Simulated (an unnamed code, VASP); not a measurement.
**One calculation of MoS2, two programs**

```
S Mo
1.0
     0.00000    5.41296    0.00000
    -4.68776   -2.70648    0.00000
     0.00000    0.00000   32.44198
S Mo
6 3
Cartesian
  -2.3439 1.3532 17.3007
  -3.9065 -1.3532 17.2958
  -0.7813 4.0597 17.5651
  -2.3439 1.3532 20.5856
  -3.9065 -1.3532 20.5827
  -0.7813 4.0597 20.5917
  -3.8943 2.2612 19.0466
  -0.7824 2.2419 19.0466
  -2.3550 -0.4434 19.0466
```

Alike in both runs: task single point; functional PBEsol; dispersion D4; k mesh 9 × 9 × 1; occupations gaussian, width 0.04 eV; no spin polarisation.

|  | VASP | unnamed code |
| --- | --- | --- |
| version | VASP 6.6.1 | unnamed code |
| potentials or method | VASP PAW PBE potentials, release 64 (S, Mo_sv), cutoff 400 eV | scalar-relativistic, plane waves, PAW |
| valence electrons in the cell | 78 | 78 |

The unnamed code gave:

- gap on the k mesh at the Fermi level (eV): 1.78
- least direct gap on the mesh (eV): 1.90
- rms of the force components (eV/Å): 0.853

Which values does VASP return?

gap on the k mesh at the Fermi level (eV): 1.79; least direct gap on the mesh (eV): 1.90; rms of the force components (eV/Å): 0.853.

VASP's potentials were made for PBE, not for PBEsol, and the unnamed code warns of the same on its side.

Time and hardware:

- unnamed code: 23 s of wall time on 4 threads of an Arm Neoverse V1, started by `dft run input.yaml --threads 4 --pin off --max-ram 12288MiB --backend cpu --events-out ev --progress --plain --runs-dir out`.

Each time is that of a single run on a host shared with other jobs, which can slow it. A run may also have computed things that aren't shown. The unnamed code was a development build.
